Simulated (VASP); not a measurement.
Set up this calculation in VASP 6.6.1, as the native input.

```yaml
Task: single point
Functional: PBE
Dispersion: D4
Potentials_or_basis: VASP PAW PBE potentials, release 64 (Bi_d, Pt)
Cutoff: 520 eV
k_mesh: 4 × 4 × 4
Occupations: methfessel-paxton, width 0.05 eV
Spin: no spin polarisation
Dipole_correction: no
Further_INCAR_settings: ALGO = Normal; EDIFF = 1e-06; NBANDS = 30
```

The structure of BiPt3 lies in POSCAR:

```
BiPt3
1.0
    4.2461394192      0.0262860433     -0.0335339231
    0.0262860433      4.1837836932     -0.0181596327
   -0.0335339231     -0.0181596327      4.1514976833
Bi Pt
1 3
Direct
    0.9300000000      0.9932400000      0.9601700000
    0.0006700000      0.4843600000      0.5018600000
    0.5310400000      0.0087000000      0.5046500000
    0.5212500000      0.5225600000      0.0232200000
```

These files were run (other wordings do the same):

INCAR

```
  PREC = Accurate
  ENCUT = 520
  EDIFF = 1E-6
  ISMEAR = 1
  SIGMA = 0.05
  LREAL = False
  LASPH = True
  NELM = 80
  ALGO = Normal
  ISIF = 2
  LWAVE = False
  LCHARG = False
  GGA = PE
  IVDW = 13
  NBANDS = 30
```

KPOINTS

```
Automatic mesh
0
Gamma
  4 4 4
```

Potentials or basis: VASP PAW PBE potentials, release 64 (Bi_d, Pt).

The run is started by

```bash
$ cat potpaw_PBE.64/Bi_d/POTCAR potpaw_PBE.64/Pt/POTCAR > POTCAR
$ mpirun -np 1 vasp_std > vasp.out
```

Results of the run:

* Pressure: 0.6 GPa
* Largest force: 3.238 eV/Å
* Dispersion energy per atom: -0.695 eV

Caveat: the k points lie up to 0.38 Å⁻¹ apart; pairwise dispersion overbinds metals, which lowers pressure and volume; forces of over 1 eV/Å act on the atoms, so gaps and moduli don't describe the material at rest.

It took 20 s on 1 thread of Intel(R) Xeon(R) 6975P-C (Granite Rapids) (shared host), peak memory 0.22 GiB.
